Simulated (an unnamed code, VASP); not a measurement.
# One calculation of BaHfO3, two programs

```
CELL_PARAMETERS angstrom
5.76017 0.00000 0.00000
-2.88008 4.98845 0.00000
0.00000 0.00000 5.10040
ATOMIC_POSITIONS crystal
Ba 0.00000 0.00000 0.00000
Hf 0.33333 0.66667 0.00000
O 0.33333 0.66667 0.37038
O 0.33333 0.66667 0.62962
O 0.66667 0.33333 0.50000
```

Alike in both runs: functional PBE; k mesh 3 × 3 × 3; occupations gaussian, width 0.15 eV; no spin polarisation.

The unnamed code relaxed the structure, and its values are those at the end. VASP's run is a single point on that final structure, the one shown.

|  | VASP | unnamed code |
| --- | --- | --- |
| version | VASP 6.6.1 | unnamed code |
| potentials or method | VASP PAW PBE potentials, release 64 (Ba_sv, Hf_pv, O) | scalar-relativistic, plane waves, PAW |
| plane-wave cutoff (eV) | 600 | 420 |
| valence electrons in the cell | 38 | 54 |

|  | VASP | unnamed code | unnamed code less VASP |
| --- | --- | --- | --- |
| gap on the k mesh at the Fermi level (eV) | none | none | - |
| pressure (GPa) | 0.1 | 0.3 | +0.17 |
| rms of the force components (eV/Å) | 0.146 | 0.005 | -0.1406 |

A gap of «none» marks a metal or a gap that the smearing closes. One of these differences is far larger than is usual between the two programs; its cause wasn't traced. VASP's potentials hold 38 valence electrons a cell and the unnamed code's 54, so a difference there can come from the potentials and not from the codes.

The k mesh is coarse, so the values compare programs but aren't converged. Neither program's run includes spin-orbit coupling.

Cost of the runs:

- unnamed code: 38 s of wall time on 1 thread of an Intel Xeon Platinum 8259CL (Skylake/Cascade Lake), started by `dft run input.yaml --threads 1 --pin off --max-ram 2560MiB --backend cpu --events-out ev --progress --plain --runs-dir out`.

Each time is that of a single run on a host shared with other jobs, which can slow it. The unnamed code's time covers its whole relaxation, of 10 steps. The unnamed code was a development build.
